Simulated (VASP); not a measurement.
# PbF2 in VASP: relaxation of the atoms with PBE+D3(BJ)

Aim: the relaxation of the atoms of PbF2 with PBE+D3(BJ).

Everything below comes from runs of VASP 6.6.1. Logs are shortened: lines on timing, memory, paths and dates and some standing lists are left out, and cuts for length are marked.

## 1. The cell of the first run

The cell holds a slab with vacuum, 3 atoms: a = 3.804 Å, b = 3.804 Å, c = 32.000 Å, α = 90.00°, β = 90.00°, γ = 120.00°.

## 2. Relaxation of the atoms, PBE+D3(BJ) (biaxial strain +0.020)

Input file INCAR:

```
  ALGO = Normal
  DIPOL = 0.5 0.5 0.500
  EDIFF = 1E-7
  EDIFFG = -0.01
  ENCUT = 520
  GGA = PE
  GGA_COMPAT = False
  IBRION = 2
  IDIPOL = 3
  ISIF = 2
  ISMEAR = 0
  IVDW = 12
  LASPH = True
  LCHARG = False
  LDIPOL = True
  LREAL = False
  LWAVE = False
  NELM = 120
  NELMDL = -8
  NELMIN = 4
  NSW = 60
  PREC = Accurate
  SIGMA = 0.02
```

Input file KPOINTS:

```
k-points
0
Gamma
  9 9 1
```

Input file POSCAR:

```
PbF2
1.0
    3.8038610758      0.0000000000      0.0000000000
   -1.9019305379      3.2942403241      0.0000000000
    0.0000000000      0.0000000000     32.0000000000
Pb F
1 2
Direct
    0.0000000000      0.0000000000      0.5000000000
    0.3333333333      0.6666666667      0.5401285490
    0.3333333333      0.6666666667      0.4598714510
```

Potentials or basis: VASP PAW PBE potentials, release 64 (Pb_d, F).

Launch:

```sh
cat potpaw_PBE.64/Pb_d/POTCAR potpaw_PBE.64/F/POTCAR > POTCAR
mpirun -np 1 vasp_std > vasp.out
```

OUTCAR:

```text
EDIFF = 1E-7
   EDIFFG = -0.01
   ENCUT = 520
   GGA = PE
   IBRION = 2
   ISIF = 2
   ISMEAR = 0
   IVDW = 12
   LASPH = True
   LREAL = False
   NELM = 120
   NELMDL = -8
   NELMIN = 4
   NSW = 60
   PREC = Accurate
 IVDW          = 12

 ion  position               nearest neighbor table
   1  0.000  0.000  0.500-   2 2.54   3 2.54   2 2.54   3 2.54   2 2.54   3 2.54
   2  0.333  0.667  0.540-   1 2.54   1 2.54   1 2.54
   3  0.333  0.667  0.460-   1 2.54   1 2.54   1 2.54

  LATTYP: Found a hexagonal cell.
 ALAT       =     3.8038610758
 C/A-ratio  =     8.4125049160

  Lattice vectors:

 A1 = (   3.8038610758,   0.0000000000,   0.0000000000)
 A2 = (  -1.9019305379,   3.2942403241,   0.0000000000)
 A3 = (   0.0000000000,   0.0000000000,  32.0000000000)

Analysis of symmetry for initial positions (statically):
=====================================================================
 Subroutine PRICEL returns:
 Original cell was already a primitive cell.

 Routine SETGRP: Setting up the symmetry group for a
 hexagonal supercell.

 Subroutine GETGRP returns: Found 12 space group operations
 (whereof 12 operations were pure point group operations)
 out of a pool of 24 trial point group operations.

The static configuration has the point symmetry D_3h.

Analysis of symmetry for dynamics (positions and initial velocities):
=====================================================================
 Subroutine PRICEL returns:
 Original cell was already a primitive cell.

 Routine SETGRP: Setting up the symmetry group for a
 hexagonal supercell.

 Subroutine GETGRP returns: Found 12 space group operations
 (whereof 12 operations were pure point group operations)
 out of a pool of 24 trial point group operations.

The dynamic configuration has the point symmetry D_3h.

 Subroutine INISYM returns: Found 12 space group operations
 (whereof 12 operations are pure point group operations),
 and found     1 'primitive' translations

----------------------------------------------------------------------------------------

                                     Primitive cell

  volume of cell :     400.9866

  direct lattice vectors                    reciprocal lattice vectors
     3.803861076  0.000000000  0.000000000     0.262890779  0.151780062  0.000000000
    -1.901930538  3.294240324  0.000000000     0.000000000  0.303560124  0.000000000
     0.000000000  0.000000000 32.000000000     0.000000000  0.000000000  0.031250000

  length of vectors
     3.803861076  3.803861076 32.000000000     0.303560124  0.303560124  0.031250000

  position of ions in fractional coordinates (direct lattice)
     0.000000000  0.000000000  0.500000000
     0.333333333  0.666666667  0.540128549
     0.333333333  0.666666667  0.459871451

  ion indices of the primitive-cell ions
   primitive index   ion index
                 1           1
                 2           2
                 3           3

----------------------------------------------------------------------------------------

 KPOINTS: k-points

Automatic generation of k-mesh.
 Grid dimensions read from file:
 generate k-points for:    9    9    1

 Generating k-lattice:

  Cartesian coordinates                     Fractional coordinates (reciprocal lattice)
     0.029210087  0.016864451  0.000000000     0.111111111  0.000000000  0.000000000
     0.000000000  0.033728903  0.000000000     0.000000000  0.111111111  0.000000000
     0.000000000  0.000000000  0.031250000     0.000000000  0.000000000  1.000000000

  Length of vectors
     0.033728903  0.033728903  0.031250000

  Shift w.r.t. Gamma in fractional coordinates (k-lattice)
     0.000000000  0.000000000  0.000000000

 Subroutine IBZKPT returns following result:
 ===========================================

 Found     12 irreducible k-points:

 Following reciprocal coordinates:
            Coordinates               Weight
  0.000000  0.000000  0.000000      1.000000
  0.111111  0.000000  0.000000      6.000000
  0.222222  0.000000  0.000000      6.000000
  0.333333  0.000000  0.000000      6.000000
  0.444444  0.000000  0.000000      6.000000
  0.111111  0.111111  0.000000      6.000000
  0.222222  0.111111  0.000000     12.000000
  0.333333  0.111111  0.000000     12.000000
  0.444444  0.111111  0.000000      6.000000
  0.222222  0.222222  0.000000      6.000000
  0.333333  0.222222  0.000000     12.000000
  0.333333  0.333333  0.000000      2.000000
   k-points           NKPTS =     12   k-points in BZ     NKDIM =     12   number of bands    NBANDS=     18
   number of dos      NEDOS =    301   number of ions     NIONS =      3
   total plane-waves  NPLWV = 188160
   dimension x,y,z NGX =    28 NGY =   28 NGZ =  240
   dimension x,y,z NGXF=    56 NGYF=   56 NGZF=  480
   ions per type =               1   2
   NGX,Y,Z   is equivalent  to a cutoff of  12.24, 12.24, 12.47 a.u.
   NGXF,Y,Z  is equivalent  to a cutoff of  24.47, 24.47, 24.94 a.u.
 SYSTEM =  unknown system
   PREC   = accura    normal or accurate (medium, high low for compatibility)
   ISTART =      0    job   : 0-new  1-cont  2-samecut
   ICHARG =      2    charge: 1-file 2-atom 10-const
   ISPIN  =      1    spin polarized calculation?
   LNONCOLLINEAR =      F non collinear calculations
   LSORBIT =      F    spin-orbit coupling
   LASPH  =      T    aspherical Exc in radial PAW
   ENCUT  =  520.0 eV  38.22 Ry    6.18 a.u.   7.07  7.07 59.50*2*pi/ulx,y,z
   NELM   =    120;   NELMIN=  4; NELMDL= -8     # of ELM steps
   EDIFF  = 0.1E-06   stopping-criterion for ELM
   LREAL  =      F    real-space projection
   EDIFFG = -.1E-01   stopping-criterion for IOM
   NSW    =     60    number of steps for IOM
   IBRION =      2    ionic relax: 0-MD 1-quasi-New 2-CG
   NFREE  =      1    steps in history (QN), initial steepest desc. (CG)
   ISIF   =      2    stress and relaxation
   ISYM   =      2    0-nonsym 1-usesym 2-fastsym
   POTIM  = 0.5000    time-step for ionic-motion
   TEBEG  =    0.0;   TEEND  =   0.0 temperature during run
   PSTRESS=    0.0 pullay stress
   NELECT =      28.0000    total number of electrons
   NUPDOWN=      -1.0000    fix difference up-down
   EMIN   =  10.00;   EMAX   =-10.00  energy-range for DOS
   EFERMI =   0.00;   METHOD = LEGACY
   ISMEAR =     0;   SIGMA  =   0.02  broadening in eV -4-tet -1-fermi 0-gaus
   EFERMI_NEDOS =   21; number of points for ismear=-14 and -15
   IALGO  =     38    algorithm
   IMIX   =      4    mixing-type and parameters
     AMIX     =   0.40;   BMIX     =  1.00
     AMIX_MAG =   1.60;   BMIX_MAG =  1.00
  volume/ion in A,a.u.               =     133.66       902.00
  Fermi-wavevector in a.u.,A,eV,Ry     =   0.674141  1.273942  6.183390  0.454466
  Thomas-Fermi vector in A             =   1.750771
   LORBIT       =      0    0 simple, 1 ext, 2 COOP (PROOUT), +10 PAW based schemes
   GGA     = PE    functional components
   LHFCALC =     F    Hartree Fock is set to
   AEXX    =    0.0000 exact exchange contribution
   IVDW    =    12    specifies the selected vdW correction
   LEPSILON=     F    determine dielectric tensor
   LRPA    =     F    only Hartree local field effects (RPA)
 conjugate gradient relaxation of ions
 non-spin polarized calculation
 Gauss-broadening in eV      SIGMA  =   0.02
  energy-cutoff  :      520.00
  volume of cell :      400.99
 maximum number of plane-waves:     10857
   NGX = 15   NGY = 15   NGZ =119

 dipolmoment           0.000000      0.000000      0.000000 electrons x Angstroem

--------------------------------------- Ionic step        1  -------------------------------------------

 number of electron      27.9999993 magnetization

 Free energy of the ion-electron system (eV)
  ---------------------------------------------------
  ext. energy  EPLUGINS =         0.00000000
  ---------------------------------------------------
  free energy    TOTEN  =       -13.47660717 eV

  energy without entropy =      -13.47660717  energy(sigma->0) =      -13.47660717

------------------------ aborting loop because EDIFF is reached ----------------------------------------

 Edisp (eV)   -0.23327

 E8    (eV) :    -0.1050

  FORCE on cell =-STRESS in cart. coord.  units (eV):
  Direction    XX          YY          ZZ          XY          YZ          ZX
  --------------------------------------------------------------------------------------
  -------------------------------------------------------------------------------------
  Total      -1.11150    -1.11150    -0.48308     0.00000     0.00000     0.00000
  in kB      -4.44111    -4.44111    -1.93020     0.00000     0.00000     0.00000
  external pressure =       -3.60 kB  Pullay stress =        0.00 kB
[... 63 lines left out ...]
  energy  without entropy=      -13.7115828004  energy(sigma->0) =      -13.71158280

--------------------------------------- Ionic step        3  -------------------------------------------

 number of electron      27.9999972 magnetization

 dipolmoment           0.000000      0.000000     -0.000000 electrons x Angstroem

 Free energy of the ion-electron system (eV)
  ---------------------------------------------------
  ext. energy  EPLUGINS =         0.00000000
  ---------------------------------------------------
  free energy    TOTEN  =       -13.47901547 eV

  energy without entropy =      -13.47901547  energy(sigma->0) =      -13.47901547

 E-fermi :  -6.5785     XC(G=0):  -1.5683

 val. band max:       -6.7441795923   @ k =   0.3333   0.3333   0.0000
 cond. band min:      -3.0108096165   @ k =   0.4444   0.0000   0.0000
 fundamental gap:      3.7333699759
 Fermi energy:        -6.5785246644

 k-point     1 :       0.0000    0.0000    0.0000
  band No.  band energies     occupation
      1     -27.3316      2.00000
      2     -26.9179      2.00000
      3     -21.7531      2.00000
      4     -21.7531      2.00000
      5     -21.7303      2.00000
      6     -21.6521      2.00000
[... 10 lines left out ...]
     17       1.0368      0.00000
     18       1.2349      0.00000
[... 216 lines left out ...]
      4     -21.6766      2.00000
      5     -21.6578      2.00000
      6     -21.5886      2.00000
[... 10 lines left out ...]
     17      -0.3300      0.00000
     18       3.8545      0.00000

------------------------ aborting loop because EDIFF is reached ----------------------------------------

 vacuum level on the upper side and lower side of the slab       (xc-potential included)        -0.052        -0.052

 Edisp (eV)   -0.23367

 E8    (eV) :    -0.1051

  FORCE on cell =-STRESS in cart. coord.  units (eV):
  Direction    XX          YY          ZZ          XY          YZ          ZX
  --------------------------------------------------------------------------------------
  -------------------------------------------------------------------------------------
  Total      -0.97814    -0.97814    -0.09437     0.00000    -0.00000     0.00000
  in kB      -3.90826    -3.90826    -0.37705     0.00000    -0.00000     0.00000
  external pressure =       -2.73 kB  Pullay stress =        0.00 kB
[... 18 lines left out ...]
  FREE ENERGIE OF THE ION-ELECTRON SYSTEM (eV)
  ---------------------------------------------------
  free  energy   TOTEN  =       -13.7126815217 eV

  energy  without entropy=      -13.7126815217  energy(sigma->0) =      -13.71268152

 reached required accuracy - stopping structural energy minimisation

 vacuum level on the upper side and lower side of the slab         1.276         1.276
```

Run time: 11 min. Hardware: 1 thread of Intel Xeon 8259CL, shared host; peak memory 0.54 GiB.

Results:

* Free energy: -13.7127 eV
* Energy gained by relaxing: 0.9 meV/atom
* Ionic steps: 3
* Band gap on the k mesh: 3.73 eV (least direct gap 4.02 eV)
* Dispersion energy per atom: -0.078 eV

Forces on the atoms (eV/Å):
```
Pb   0.000  0.000  0.000
F    0.000  0.000  0.002
F    0.000  0.000 -0.002
```

Step by step:
```
step  energy change (eV)  largest force (eV/Å)  pressure (GPa)
   1              0.0000                0.1472           -0.36
   2             -0.0017                0.0927           -0.33
   3             -0.0028                0.0023           -0.27
```

Final structure:
```
Pb F
1.0
     3.80386    0.00000    0.00000
    -1.90193    3.29424    0.00000
     0.00000    0.00000   32.00000
Pb F
1 2
Direct
  0.00000 0.00000 0.50000
  0.33333 0.66667 0.53953
  0.33333 0.66667 0.46047
```

Caveat: the cell differs from its parent crystal (biaxial strain +0.020); spin-orbit coupling is left out, which moves the levels of the heavy elements.
